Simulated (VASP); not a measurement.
Input of a VASP 6.6.1 run:

Contents of INCAR:

```
SYSTEM = RuBrF
ALGO     = Normal         ! electronic algorithm
DIPOL    = 0.5 0.5 0.303
EDIFF    = 1E-6           ! SCF threshold, eV
ENCUT    = 520            ! plane-wave cutoff, eV
GGA      = PE             ! functional
IDIPOL   = 3            
ISIF     = 2              ! what is computed and relaxed
ISMEAR   = 0              ! smearing method
LASPH    = .TRUE.         ! aspherical terms in the spheres
LCHARG   = .TRUE.         ! write CHGCAR
LDIPOL   = .TRUE.       
LELF     = .TRUE.         ! ELF
LREAL    = .FALSE.        ! projectors in reciprocal space
LVACPOTAV= .TRUE.       
LVHAR    = .TRUE.       
LWAVE    = .FALSE.        ! write WAVECAR
NBANDS   = 21             ! bands
NELM     = 80             ! most SCF steps
PREC     = Accurate       ! precision mode
SIGMA    = 0.01           ! smearing width, eV
```

The input KPOINTS:

```
k-points
0
G
  12 12 1
  0 0 0
```

File POSCAR:

```
RuBrF
1.0
    3.4431593361      0.0000000000      0.0000000000
   -1.7215796680      2.9818634544      0.0000000000
    0.0000000000      0.0000000000     29.7193855216
Ru F Br
1 1 1
Direct
    0.3333333333      0.6666666667      0.3017798027
    0.6666666667      0.3333333333      0.3480757175
    0.6666666667      0.3333333333      0.2586424021
```

Potentials or basis: VASP PAW PBE potentials, release 64 (Ru_pv, F, Br).

Command:

```sh
$ cat potpaw_PBE.64/Ru_pv/POTCAR potpaw_PBE.64/F/POTCAR potpaw_PBE.64/Br/POTCAR > POTCAR
$ mpirun -np 1 vasp_std > vasp.out
```

(1) What does it give for the largest force?

(2) Estimate the band gap on the k mesh.

Answers

(1) 0.233 eV/Å.

(2) 0.60 eV (least direct gap 0.72 eV).

The PBE single point behind this (3 atoms in its input) took 2.7 min of wall time on one MPI rank of Intel Xeon 6975P-C (Granite Rapids). The host was shared, so the time is rough.
